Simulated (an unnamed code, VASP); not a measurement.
WC in VASP and in the unnamed code

The input INCAR:

```
SYSTEM = WC
PREC = Accurate
ENCUT = 520
EDIFF = 1E-6
ISMEAR = -1
SIGMA = 0.05
LREAL = .FALSE.
LASPH = .TRUE.
NELM = 100
ALGO = Normal
ISIF = 2
LWAVE = .FALSE.
LCHARG = .FALSE.
GGA = PE
NBANDS = 16
```

Contents of KPOINTS:

```
Automatic mesh
0
G
  13 13 12
  0 0 0
```

Contents of POSCAR:

```
WC
1.0
    2.9005014360     -0.0435075215     -0.0435075215
   -1.4879293369      2.5336616881     -0.0159248581
   -0.0424350000     -0.0424350000      2.8290000000
W C
1 1
Direct
    0.0000000000      0.0000000000      0.0000000000
    0.6666666667      0.3333333333      0.5000000000
```

Input for the unnamed code:

```yaml
crystal:
  lattice:
    - [2.900501436, -0.0435075215, -0.0435075215]
    - [-1.4879293369, 2.5336616881, -0.0159248581]
    - [-0.042435, -0.042435, 2.829]
  atoms:
    - { symbol: W, position: [0.0, 0.0, 0.0] }
    - { symbol: C, position: [0.6666666667, 0.3333333333, 0.5] }
kpoints:
  mp_grid: { grid: [13, 13, 12] }
  band_path:
    path:
      - [0.0, 0.0, 0.0]
      - [0.0, 0.0, 0.5]
      - [-0.5, 0.5, 0.0]
      - [0.0, 0.0, 0.0]
      - [0.0, -0.5, 0.0]
      - [-0.5, 0.0, 0.5]
      - [0.0, 0.0, 0.0]
      - [-0.5, 0.0, 0.0]
      - [0.0, -0.5, 0.5]
    npoints: 5
scf:
  occupations: { method: fermi_dirac, width: 0.05 }
hamiltonian:
  xc: pbe
  pseudopotentials: { kind: all_electron, lapw: { basis_error: 0.001 } }
output:
  forces: true
  stress: true
  eigenvalues: true
```

Change from the starting cell: equal xy, yz and zx shear strains of -3 %.

Alike in both runs: task single point; functional PBE; k mesh 13 × 13 × 12; occupations fermi-dirac, width 0.05 eV; no spin polarisation.

```csv
,VASP,unnamed code
version,VASP 6.6.1,unnamed code
potentials or method,"VASP PAW PBE potentials, release 64 (W_sv, C), cutoff 520 eV","all-electron LAPW, scalar-relativistic"
```

```csv
,VASP,unnamed code,unnamed code less VASP
pressure (GPa),10.7,9.6,-1.09
"traceless stress, the component that is largest in VASP (GPa)",9.99,9.93,-0.062
rms of the force components (eV/Å),0.139,0.136,-0.0029
```

Atom by atom the forces differ by 0.003 eV/Å (rms over components). The unnamed code ran all-electron here, and VASP with PAW potentials.

Spin-orbit coupling is off throughout.

Time and hardware:

- unnamed code: 270 s of wall time on 1 thread of an Intel Xeon Platinum 8488C (Sapphire Rapids), started by `dft run input.yaml --threads 1 --pin off --max-ram 3072MiB --backend cpu --events-out ev --progress --plain --runs-dir out`.

Each time is that of a single run on a host shared with other jobs, which can slow it. A run may also have computed things that aren't shown. The unnamed code was a development build.
